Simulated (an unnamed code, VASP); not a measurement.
## One calculation of TaN, two programs

```
Ta N
1.0
     3.12138    0.00000    0.00000
    -1.56069    2.70319    0.00000
     0.00000    0.00000    5.81201
Ta N
2 2
Direct
  0.33333 0.66667 0.03010
  0.66667 0.33333 0.53010
  0.33333 0.66667 0.35490
  0.66667 0.33333 0.85490
```

Alike in both runs: task single point; functional PBEsol; k mesh 18 × 18 × 8; occupations gaussian, width 0.15 eV; no spin polarisation.

|  | VASP | unnamed code |
| --- | --- | --- |
| version | VASP 6.6.1 | unnamed code |
| potentials or method | VASP PAW PBE potentials, release 64 (Ta_sv_GW, N) | scalar-relativistic, plane waves, PAW |
| plane-wave cutoff (eV) | 700 | 520 |
| valence electrons in the cell | 36 | 36 |

VASP gave:

- gap on the k mesh at the Fermi level (eV): none
- pressure (GPa): 15.9
- traceless stress, the component that is largest in VASP (GPa): 17.11
- rms of the force components (eV/Å): 0.685

Task: Which values does the unnamed code return?

Result: gap on the k mesh at the Fermi level (eV): none; pressure (GPa): 15.6; traceless stress, the component that is largest in VASP (GPa): 16.64; rms of the force components (eV/Å): 0.663.

VASP's potentials were made for PBE, not for PBEsol, and the unnamed code warns of the same on its side. Atom by atom the forces differ by 0.022 eV/Å (rms over components). A gap of «none» marks a metal or a gap that the smearing closes.

Spin-orbit coupling is off throughout.

Cost of the runs:

|  | VASP | unnamed code |
| --- | --- | --- |
| wall time | not given | 21 s |
| run on | 1 core | 2 threads |
| processor | AMD EPYC 9R45 (Zen 5) | Arm Neoverse N1 |
| launch command | `mpirun -np 1 vasp_std > vasp.out` | `dft run input.yaml --threads 2 --pin off --max-ram 4096MiB --backend cpu --events-out ev --progress --plain --runs-dir out` |

Each time is that of a single run on a host shared with other jobs, which can slow it. A time includes anything else that the run computed. The unnamed code was a development build. These times show the scale of the cost.
